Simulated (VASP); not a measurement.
Wanted: the native input for a VASP 6.6.1 run.

```yaml
Task: single point
Functional: PBE
Potentials_or_basis: VASP PAW PBE potentials, release 64 (Co, Si)
Cutoff: 520 eV
k_mesh: 16 × 16 × 16
Occupations: gaussian, width 0.15 eV
Spin: no spin polarisation
Dipole_correction: no
Further_INCAR_settings: ALGO = Normal; EDIFF = 1e-06; NBANDS = 16
```

The structure of CoSi2 lies in POSCAR:

```
CoSi2
1.0
    0.0000000000      2.7502874581      2.7502874581
    2.6799390578      0.0703484003      2.6799390578
    2.6799390578      2.6799390578      0.0703484003
Co Si
1 2
Direct
    0.0000000000      0.0000000000      0.0000000000
    0.2500000000      0.2500000000      0.2500000000
    0.7500000000      0.7500000000      0.7500000000
```

This cell differs from its parent crystal: strain +0.0525 x Voigt [0, 0, 0, 1, 0, 0].

These files were run (other wordings do the same):

INCAR

```
SYSTEM = CoSi2
PREC     = Accurate       ! precision mode
ENCUT    = 520            ! plane-wave cutoff, eV
EDIFF    = 1E-6           ! SCF threshold, eV
ISMEAR   = 0              ! smearing method
SIGMA    = 0.15           ! smearing width, eV
LREAL    = .False.        ! projectors in reciprocal space
LASPH    = .True.         ! aspherical terms in the spheres
NELM     = 80             ! most SCF steps
ALGO     = Normal         ! electronic algorithm
ISIF     = 2              ! what is computed and relaxed
LWAVE    = .False.        ! write WAVECAR
LCHARG   = .False.        ! write CHGCAR
GGA      = PE             ! functional
NBANDS   = 16             ! bands
```

KPOINTS

```
regular mesh
0
Gamma
  16 16 16
  0 0 0
```

Potentials or basis: VASP PAW PBE potentials, release 64 (Co, Si).

Run with:

```sh
$ cat potpaw_PBE.64/Co/POTCAR potpaw_PBE.64/Si/POTCAR > POTCAR
$ mpirun -np 1 vasp_std > vasp.out
```

Results of the run:

```
Pressure               : 0.3 GPa
Largest force          : 0.478 eV/Å
Band gap on the k mesh : zero (an odd number of electrons rules out a gap without spin polarisation)
```

Caveat: the cell differs from its parent crystal (strain +0.0525 x Voigt [0, 0, 0, 1, 0, 0]); the run has no spin polarisation.

Wall time 7.6 min on 1 thread of Intel Xeon 8259CL, on a shared host, peak memory 0.47 GiB.
